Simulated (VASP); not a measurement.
# SrO in VASP: further runs

SrO is run at these levels: PBE; tasks: single point.

Everything below comes from runs of VASP 6.6.1. Logs are shortened: lines on timing, memory, paths and dates and some standing lists are left out, and cuts for length are marked.

### Step 1. The cell of the first run

It takes space group Fm-3m (No. 225, cubic). Conventional cell: a = 4.893 Å, b = 4.893 Å, c = 4.893 Å, α = 90.00°, β = 90.00°, γ = 90.00°. Within 3.2 Å of Sr (site symmetry m-3m) lie 6 O at 2.45 Å. O (site symmetry m-3m) has 6 Sr at 2.45 Å within 3.2 Å.

### Step 2. Single point, PBE

Contents of INCAR:

```
ALGO = Normal
EDIFF = 1E-6
ENCUT = 600
GGA = PE
GGA_COMPAT = F
ISIF = 2
ISMEAR = 0
LASPH = T
LCHARG = F
LREAL = F
LWAVE = F
NBANDS = 15
NELM = 120
PREC = Accurate
SIGMA = 0.01
```

Contents of KPOINTS:

```
k-points
0
Gamma
  3 3 3
```

Contents of POSCAR:

```
SrO
1.0
    0.0000000000      2.4464590100      2.4464590100
    2.4464590100      0.0000000000      2.4464590100
    2.4464590100      2.4464590100      0.0000000000
Sr O
1 1
Direct
    0.0000000000      0.0000000000      0.0000000000
    0.5000000000      0.5000000000      0.5000000000
```

Potentials or basis: VASP PAW PBE potentials, release 64 (Sr_sv, O).

Run with:

```sh
cat potpaw_PBE.64/Sr_sv/POTCAR potpaw_PBE.64/O/POTCAR > POTCAR
mpirun -np 1 vasp_std > vasp.out
```

OUTCAR:

```text
EDIFF = 1E-6
   ENCUT = 600
   GGA = PE
   ISIF = 2
   ISMEAR = 0
   LASPH = T
   LREAL = F
   NELM = 120
   PREC = Accurate

 ion  position               nearest neighbor table
   1  0.000  0.000  0.000-   2 2.45   2 2.45   2 2.45   2 2.45   2 2.45   2 2.45
   2  0.500  0.500  0.500-   1 2.45   1 2.45   1 2.45   1 2.45   1 2.45   1 2.45

  LATTYP: Found a face centered cubic cell.
 ALAT       =     4.8929180200

  Lattice vectors:

 A1 = (   0.0000000000,   2.4464590100,   2.4464590100)
 A2 = (   2.4464590100,   0.0000000000,   2.4464590100)
 A3 = (   2.4464590100,   2.4464590100,   0.0000000000)

Analysis of symmetry for initial positions (statically):
=====================================================================
 Subroutine PRICEL returns:
 Original cell was already a primitive cell.

 Routine SETGRP: Setting up the symmetry group for a
 face centered cubic supercell.

 Subroutine GETGRP returns: Found 48 space group operations
 (whereof 48 operations were pure point group operations)
 out of a pool of 48 trial point group operations.

The static configuration has the point symmetry O_h .

Analysis of symmetry for dynamics (positions and initial velocities):
=====================================================================
 Subroutine PRICEL returns:
 Original cell was already a primitive cell.

 Routine SETGRP: Setting up the symmetry group for a
 face centered cubic supercell.

 Subroutine GETGRP returns: Found 48 space group operations
 (whereof 48 operations were pure point group operations)
 out of a pool of 48 trial point group operations.

The dynamic configuration has the point symmetry O_h .

 Subroutine INISYM returns: Found 48 space group operations
 (whereof 48 operations are pure point group operations),
 and found     1 'primitive' translations

----------------------------------------------------------------------------------------

                                     Primitive cell

  volume of cell :      29.2849

  direct lattice vectors                    reciprocal lattice vectors
     0.000000000  2.446459010  2.446459010    -0.204377019  0.204377019  0.204377019
     2.446459010  0.000000000  2.446459010     0.204377019 -0.204377019  0.204377019
     2.446459010  2.446459010  0.000000000     0.204377019  0.204377019 -0.204377019

  length of vectors
     3.459815512  3.459815512  3.459815512     0.353991381  0.353991381  0.353991381

  position of ions in fractional coordinates (direct lattice)
     0.000000000  0.000000000  0.000000000
     0.500000000  0.500000000  0.500000000

  ion indices of the primitive-cell ions
   primitive index   ion index
                 1           1
                 2           2

----------------------------------------------------------------------------------------

 KPOINTS: k-points

Automatic generation of k-mesh.
 Grid dimensions read from file:
 generate k-points for:    3    3    3

 Generating k-lattice:

  Cartesian coordinates                     Fractional coordinates (reciprocal lattice)
    -0.068125673  0.068125673  0.068125673     0.333333333  0.000000000  0.000000000
     0.068125673 -0.068125673  0.068125673     0.000000000  0.333333333  0.000000000
     0.068125673  0.068125673 -0.068125673     0.000000000  0.000000000  0.333333333

  Length of vectors
     0.117997127  0.117997127  0.117997127

  Shift w.r.t. Gamma in fractional coordinates (k-lattice)
     0.000000000  0.000000000  0.000000000

 Subroutine IBZKPT returns following result:
 ===========================================

 Found      4 irreducible k-points:

 Following reciprocal coordinates:
            Coordinates               Weight
  0.000000  0.000000  0.000000      1.000000
  0.333333  0.000000  0.000000      8.000000
  0.333333  0.333333  0.000000      6.000000
 -0.333333  0.333333  0.000000     12.000000
   k-points           NKPTS =      4   k-points in BZ     NKDIM =      4   number of bands    NBANDS=     15
   number of dos      NEDOS =    301   number of ions     NIONS =      2
   total plane-waves  NPLWV =  21952
   dimension x,y,z NGX =    28 NGY =   28 NGZ =   28
   dimension x,y,z NGXF=    56 NGYF=   56 NGZF=   56
   ions per type =               1   1
   NGX,Y,Z   is equivalent  to a cutoff of  13.45, 13.45, 13.45 a.u.
   NGXF,Y,Z  is equivalent  to a cutoff of  26.91, 26.91, 26.91 a.u.
 SYSTEM =  unknown system
   PREC   = accura    normal or accurate (medium, high low for compatibility)
   ISTART =      0    job   : 0-new  1-cont  2-samecut
   ICHARG =      2    charge: 1-file 2-atom 10-const
   ISPIN  =      1    spin polarized calculation?
   LNONCOLLINEAR =      F non collinear calculations
   LSORBIT =      F    spin-orbit coupling
   LASPH  =      T    aspherical Exc in radial PAW
   ENCUT  =  600.0 eV  44.10 Ry    6.64 a.u.   6.91  6.91  6.91*2*pi/ulx,y,z
   NELM   =    120;   NELMIN=  2; NELMDL= -5     # of ELM steps
   EDIFF  = 0.1E-05   stopping-criterion for ELM
   LREAL  =      F    real-space projection
   EDIFFG = 0.1E-04   stopping-criterion for IOM
   NSW    =      0    number of steps for IOM
   IBRION =     -1    ionic relax: 0-MD 1-quasi-New 2-CG
   NFREE  =      0    steps in history (QN), initial steepest desc. (CG)
   ISIF   =      2    stress and relaxation
   ISYM   =      2    0-nonsym 1-usesym 2-fastsym
   POTIM  = 0.5000    time-step for ionic-motion
   TEBEG  =    0.0;   TEEND  =   0.0 temperature during run
   PSTRESS=    0.0 pullay stress
   NELECT =      16.0000    total number of electrons
   NUPDOWN=      -1.0000    fix difference up-down
   EMIN   =  10.00;   EMAX   =-10.00  energy-range for DOS
   EFERMI =   0.00;   METHOD = LEGACY
   ISMEAR =     0;   SIGMA  =   0.01  broadening in eV -4-tet -1-fermi 0-gaus
   EFERMI_NEDOS =   21; number of points for ismear=-14 and -15
   IALGO  =     38    algorithm
   IMIX   =      4    mixing-type and parameters
     AMIX     =   0.40;   BMIX     =  1.00
     AMIX_MAG =   1.60;   BMIX_MAG =  1.00
  volume/ion in A,a.u.               =      14.64        98.81
  Fermi-wavevector in a.u.,A,eV,Ry     =   1.338341  2.529098 24.370177  1.791157
  Thomas-Fermi vector in A             =   2.466819
   LORBIT       =      0    0 simple, 1 ext, 2 COOP (PROOUT), +10 PAW based schemes
   GGA     = PE    functional components
   LHFCALC =     F    Hartree Fock is set to
   AEXX    =    0.0000 exact exchange contribution
   IVDW    =     0    specifies the selected vdW correction
   LEPSILON=     F    determine dielectric tensor
   LRPA    =     F    only Hartree local field effects (RPA)
 non-spin polarized calculation
 Gauss-broadening in eV      SIGMA  =   0.01
  energy-cutoff  :      600.00
  volume of cell :       29.28
 maximum number of plane-waves:      1002
   NGX = 13   NGY = 13   NGZ = 13

 number of electron      16.0000003 magnetization

 Free energy of the ion-electron system (eV)
  ---------------------------------------------------
  ext. energy  EPLUGINS =         0.00000000
  ---------------------------------------------------
  free energy    TOTEN  =       -11.64559129 eV

  energy without entropy =      -11.64559129  energy(sigma->0) =      -11.64559129

 E-fermi :   2.6000     XC(G=0): -10.7458

 val. band max:        2.4814774911   @ k =   0.0000   0.0000   0.0000
 cond. band min:       6.1393457128   @ k =   0.3333   0.3333   0.0000
 fundamental gap:      3.6578682217
 Fermi energy:         2.6000084472

 k-point     1 :       0.0000    0.0000    0.0000
  band No.  band energies     occupation
      1     -29.5091      2.00000
      2     -12.7912      2.00000
      3     -10.9363      2.00000
      4     -10.9363      2.00000
      5     -10.9363      2.00000
      6       2.4815      2.00000
      7       2.4815      2.00000
      8       2.4815      2.00000
      9       7.6049      0.00000
     10       8.9412      0.00000
     11       8.9412      0.00000
     12       8.9412      0.00000
     13      11.4682      0.00000
     14      11.4682      0.00000
     15      15.8781      0.00000

 k-point     2 :       0.3333    0.0000    0.0000
  band No.  band energies     occupation
      1     -29.3124      2.00000
      2     -14.3339      2.00000
      3     -11.0195      2.00000
      4     -11.0195      2.00000
      5      -9.8283      2.00000
      6       0.4917      2.00000
      7       1.3170      2.00000
      8       1.3170      2.00000
      9       9.1223      0.00000
     10      11.1089      0.00000
     11      11.1352      0.00000
     12      11.1352      0.00000
     13      14.3099      0.00000
     14      14.3099      0.00000
     15      20.1475      0.00000

 k-point     3 :       0.3333    0.3333    0.0000
  band No.  band energies     occupation
      1     -29.2546      2.00000
      2     -13.6498      2.00000
      3     -11.3756      2.00000
      4     -11.3756      2.00000
      5     -11.0101      2.00000
      6       1.3622      2.00000
      7       2.4236      2.00000
      8       2.4236      2.00000
      9       6.1393      0.00000
     10      10.5137      0.00000
     11      12.9487      0.00000
     12      13.1543      0.00000
     13      13.1543      0.00000
     14      14.4259      0.00000
     15      21.5185      0.00000

 k-point     4 :      -0.3333    0.3333    0.0000
  band No.  band energies     occupation
      1     -29.1857      2.00000
      2     -14.0233      2.00000
      3     -12.0294      2.00000
      4     -11.2485      2.00000
      5     -10.3248      2.00000
      6       1.0161      2.00000
      7       1.5034      2.00000
      8       2.1873      2.00000
      9       8.5116      0.00000
     10      10.3131      0.00000
     11      12.6575      0.00000
     12      12.8639      0.00000
     13      15.1554      0.00000
     14      17.1184      0.00000
     15      19.5062      0.00000

------------------------ aborting loop because EDIFF is reached ----------------------------------------

  FORCE on cell =-STRESS in cart. coord.  units (eV):
  Direction    XX          YY          ZZ          XY          YZ          ZX
  --------------------------------------------------------------------------------------
  -------------------------------------------------------------------------------------
  Total        4.4047151      4.4047151      4.4047151      0.0000000     -0.0000000      0.0000000
  in kB      240.9819852    240.9819852    240.9819852      0.0000000     -0.0000000      0.0000000
  external PRESSURE =     240.9819852 kB  Pullay stress =       0.0000000 kB

 VOLUME and BASIS-vectors are now :
 -----------------------------------------------------------------------------
  energy-cutoff  :      600.00
  volume of cell :       29.28
      direct lattice vectors                 reciprocal lattice vectors
     0.000000000  2.446459010  2.446459010    -0.204377019  0.204377019  0.204377019
     2.446459010  0.000000000  2.446459010     0.204377019 -0.204377019  0.204377019
     2.446459010  2.446459010  0.000000000     0.204377019  0.204377019 -0.204377019

 POSITION                                       TOTAL-FORCE (eV/Angst)
 -----------------------------------------------------------------------------------
      0.00000      0.00000      0.00000        -0.000000      0.000000     -0.000000
      2.44646      2.44646      2.44646         0.000000     -0.000000      0.000000
 -----------------------------------------------------------------------------------
    total drift:                                0.000000      0.000000      0.000000

  FREE ENERGIE OF THE ION-ELECTRON SYSTEM (eV)
  ---------------------------------------------------
  free  energy   TOTEN  =       -11.6455912933 eV

  energy  without entropy=      -11.6455912933  energy(sigma->0) =      -11.64559129
```

Wall time 4.8 s (1 thread of Intel Xeon 6975P-C (Granite Rapids), shared host); peak memory 0.15 GiB.

Results:

```
Free energy            : -11.6456 eV
Pressure               : 24.1 GPa
Band gap on the k mesh : 3.66 eV (least direct gap 3.72 eV)
```

Caveat: the k points lie up to 0.74 Å⁻¹ apart; an odd mesh through Γ misses points on the zone boundary, where band edges can lie.

### Step 3. Single point, PBE

This run uses another cell than the first one, of 13.81 Å³/atom.

Contents of INCAR:

```
PREC = Accurate ; ENCUT = 600
EDIFF = 1E-6 ; ISMEAR = 0
SIGMA = 0.01 ; LREAL = F
LASPH = T ; NELM = 120
ALGO = Normal ; ISIF = 2
LWAVE = F ; LCHARG = F
GGA = PE ; NBANDS = 15
GGA_COMPAT = F
```

Contents of KPOINTS:

```
regular mesh
0
Gamma
  2 2 2
```

Contents of POSCAR:

```
SrO
1.0
    0.0000000000      2.3994000000      2.3994000000
    2.3994000000      0.0000000000      2.3994000000
    2.3994000000      2.3994000000      0.0000000000
Sr O
1 1
Direct
    0.0000000000      0.0000000000      0.0000000000
    0.5250000000      0.5000000000      0.4850000000
```

Potentials or basis: VASP PAW PBE potentials, release 64 (Sr_sv, O).

Run with:

```sh
cat potpaw_PBE.64/Sr_sv/POTCAR potpaw_PBE.64/O/POTCAR > POTCAR
mpirun -np 1 vasp_std > vasp.out
```

Run time: 6 s. Hardware: 1 thread of Intel Xeon 6975P-C (Granite Rapids), shared host; peak memory 0.15 GiB.

It converged, with:

* Free energy: -11.1526 eV
* Pressure: 36.3 GPa
* Largest force: 0.248 eV/Å
* Band gap on the k mesh: 2.73 eV

Forces on the atoms (eV/Å):
```
Sr   0.127 -0.087 -0.194
O   -0.127  0.087  0.194
```

Stress tensor (GPa, compression positive):
```
36.10  0.00 -0.01
 0.00 35.80  0.00
-0.01  0.00 37.04
```

Levels at points of the mesh, in eV from the valence-band top:
| k point | band 6 | band 7 | band 8 | band 9 | band 10 | band 11 |
| --- | --- | --- | --- | --- | --- | --- |
| (0.00, 0.00, 0.00) | -0.14 | -0.13 | -0.12 | 5.39 | 6.25 | 6.27 |
| (0.50, 0.00, 0.00) | -2.79 | -1.79 | -1.78 | 7.22 | 9.72 | 9.76 |
| (0.00, 0.50, 0.00) | -2.78 | -1.77 | -1.76 | 7.22 | 9.57 | 9.73 |
| (0.00, 0.00, 0.50) | -2.78 | -1.78 | -1.77 | 7.22 | 9.62 | 9.73 |
| (0.50, 0.50, 0.50) | -2.78 | -1.77 | -1.77 | 7.22 | 9.59 | 9.73 |
| (0.50, 0.50, 0.00) | -0.06 | -0.03 | 0.00 | 2.73 | 9.20 | 11.22 |
| (0.00, 0.50, 0.50) | -0.07 | -0.06 | 0.00 | 2.76 | 9.20 | 11.23 |
| (0.50, 0.00, 0.50) | -0.07 | -0.07 | 0.00 | 2.78 | 9.20 | 11.23 |

Caveat: the k points lie up to 1.13 Å⁻¹ apart, too coarse for converged energies, forces and pressures.
